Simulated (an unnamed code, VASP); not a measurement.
# Two plane-wave programs on Sr

```xyz
2
Lattice="4.1945 0.0000 0.0000 -2.0973 3.6326 0.0000 0.0000 0.0000 6.8785" Properties=species:S:1:pos:R:3 pbc="T T T"
Sr   -0.4667    2.4217    1.7196
Sr    2.5640    1.2109    5.1589
```

Change from the starting cell: mode 4 frozen in at -0.467 Å and mode 6 at +0.000 Å (largest displacements).

Alike in both runs: task single point; functional PBEsol; k mesh 12 × 12 × 8; occupations gaussian, width 0.15 eV; no spin polarisation.

|  | VASP | unnamed code |
| --- | --- | --- |
| version | VASP 6.6.1 | unnamed code |
| potentials or method | VASP PAW PBE potentials, release 64 (Sr_sv) | scalar-relativistic, plane waves, PAW |
| plane-wave cutoff (eV) | 520 | 420 |
| valence electrons in the cell | 20 | 20 |

The unnamed code gave:

| Item | Value |
| --- | --- |
| gap on the k mesh at the Fermi level (eV) | none |
| pressure (GPa) | 0.0 |
| traceless stress, the component that is largest in VASP (GPa) | 0.88 |
| rms of the force components (eV/Å) | 0.176 |

**Question.** What did VASP give for the same quantities?

**Answer.** gap on the k mesh at the Fermi level (eV): none; pressure (GPa): 0.0; traceless stress, the component that is largest in VASP (GPa): 0.88; rms of the force components (eV/Å): 0.177.

VASP's potentials were made for PBE, not for PBEsol. Atom by atom the forces differ by 0.001 eV/Å (rms over components). A gap of «none» marks a metal or a gap that the smearing closes. The functional is the same, so the differences come from potentials, cutoffs and numerics.

Run times:

|  | VASP | unnamed code |
| --- | --- | --- |
| wall time | not given | 30 s |
| run on | 1 core | 1 thread |
| processor | Intel Xeon Platinum 8259CL (Skylake/Cascade Lake) | Arm Neoverse V2 |
| launch command | `mpirun -np 1 vasp_std > vasp.out` | `dft run input.yaml --threads 1 --pin off --max-ram 2048MiB --backend cpu --events-out ev --progress --plain --runs-dir out` |

Each time is that of a single run on a shared host, so it is rough. A run may also have computed things that aren't shown. The unnamed code was a development build. These times show the scale of the cost.
